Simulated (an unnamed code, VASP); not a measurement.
**One calculation of Sb, two programs**

```
Sb
1.0
     4.06850    0.00000    0.00000
    -2.03425    3.52342    0.00000
     0.00000    0.00000   27.10000
Sb
2
Direct
  0.33333 0.66667 0.25830
  0.66667 0.33333 0.31919
```

Alike in both runs: functional PBE; dispersion D3(BJ); k mesh 12 × 12 × 1; occupations gaussian, width 0.03 eV; no spin polarisation.

The unnamed code relaxed the structure, and its values are those at the end. VASP's run is a single point on that final structure, the one shown.

```csv
,VASP,unnamed code
version,VASP 6.6.1,unnamed code
potentials or method,"VASP PAW PBE potentials, release 64 (Sb_d_GW)","scalar-relativistic, plane waves, PAW"
plane-wave cutoff (eV),400,420
valence electrons in the cell,30,30
```

The unnamed code gave:

```
gap on the k mesh at the Fermi level (eV) : 1.18
least direct gap on the mesh (eV)         : 1.67
```

Q: Estimate VASP's values.

A: gap on the k mesh at the Fermi level (eV): 1.18; least direct gap on the mesh (eV): 1.66.

The unnamed code's warnings: slab cell height set, structure snapped to symmetry.

Spin-orbit coupling is off throughout.

How long it took:

|  | unnamed code | VASP |
| --- | --- | --- |
| wall time | 17 s | not given |
| run on | 8 threads | 1 core |
| processor | Intel Xeon at 2.5 GHz (Skylake/Cascade Lake) | AMD EPYC 7R13 (Zen 3) |
| launch command | `dft run input.yaml --threads 8 --pin off --max-ram 22528MiB --backend cpu --events-out ev --progress --plain --runs-dir out` | `mpirun -np 1 vasp_std > vasp.out` |

Each time is that of a single run on a host shared with other jobs, which can slow it. The unnamed code's time covers its whole relaxation, of 4 steps. The unnamed code was a development build.
